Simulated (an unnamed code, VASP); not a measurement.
# One calculation of GaAs, two programs

INCAR

```
SYSTEM = GaAs
ALGO     = Normal         ! electronic algorithm
EDIFF    = 1E-6           ! SCF threshold, eV
ENCUT    = 510            ! plane-wave cutoff, eV
GGA      = PE             ! functional
GGA_COMPAT= .FALSE.      
ISIF     = 2              ! what is computed and relaxed
ISMEAR   = -1             ! smearing method
LASPH    = .TRUE.         ! aspherical terms in the spheres
LCHARG   = .FALSE.        ! write CHGCAR
LNONCOLLINEAR= .TRUE.         ! non-collinear magnetism
LORBIT   = 11             ! projections on sites
LORBMOM  = .TRUE.       
LREAL    = .FALSE.        ! projectors in reciprocal space
LSORBIT  = .TRUE.         ! spin-orbit coupling
LWAVE    = .FALSE.        ! write WAVECAR
MAGMOM   = 0 0 0 0 0 0    ! initial moments
NBANDS   = 40             ! bands
NELM     = 200            ! most SCF steps
PREC     = Accurate       ! precision mode
SIGMA    = 0.02           ! smearing width, eV
```

The input KPOINTS:

```
k-points
0
G
  8 8 8
  0 0 0
```

POSCAR

```
GaAs
1.0
    0.0000000000      2.8330850794      2.8330850794
    2.8330850794      0.0000000000      2.8330850794
    2.8330850794      2.8330850794      0.0000000000
Ga As
1 1
Direct
    0.0000000000      0.0000000000      0.0000000000
    0.2500000000      0.2500000000      0.2500000000
```

Input for the unnamed code:

```yaml
crystal:
  lattice:
    - [0.0, 2.8330850794, 2.8330850794]
    - [2.8330850794, 0.0, 2.8330850794]
    - [2.8330850794, 2.8330850794, 0.0]
  atoms:
    - { symbol: Ga, position: [0.0, 0.0, 0.0] }
    - { symbol: As, position: [0.25, 0.25, 0.25] }
kpoints:
  mp_grid: { grid: [8, 8, 8] }
  band_path:
    path:
      - [0.0, 0.0, 0.0]
      - [-0.5, -0.5, 0.0]
      - [-0.375, -0.375, 0.25]
      - [-0.375, 0.0, 0.375]
      - [0.0, 0.0, 0.5]
      - [-0.5, -0.25, 0.25]
    npoints: 1
hamiltonian:
  xc: pbe
scf:
  occupations: { method: fermi_dirac, width: 0.02 }
  n_extra_bands: 8
magnetization:
  noncollinear: true
  spin_orbit: true
output:
  forces: true
  stress: true
  eigenvalues: true
```

Alike in both runs: task single point; functional PBE; k mesh 8 × 8 × 8; occupations fermi-dirac, width 0.02 eV; non-collinear spin, spin-orbit coupling.

|  | VASP | unnamed code |
| --- | --- | --- |
| version | VASP 6.6.1 | unnamed code |
| potentials or method | VASP PAW PBE potentials, release 64 (Ga_d, As_d) | plane waves, PAW |
| plane-wave cutoff (eV) | 510 | 420 |
| valence electrons in the cell | 28 | 28 |

The unnamed code gave:

```
pressure (GPa) : 2.8
```

**Question.** Estimate VASP's values.

**Answer.** Pressure (GPa): 2.7.

The functional is the same, so the differences come from potentials, cutoffs and numerics.

Time and hardware:

- unnamed code: 4 s of wall time on 4 threads of an Arm Neoverse V1, started by `dft run input.yaml --threads 4 --pin off --max-ram 7372MiB --backend cpu --events-out ev --progress --plain --runs-dir out`.

Each run was timed once on a shared host, so it is rough. A run may also have computed things that aren't shown. The unnamed code was a development build.
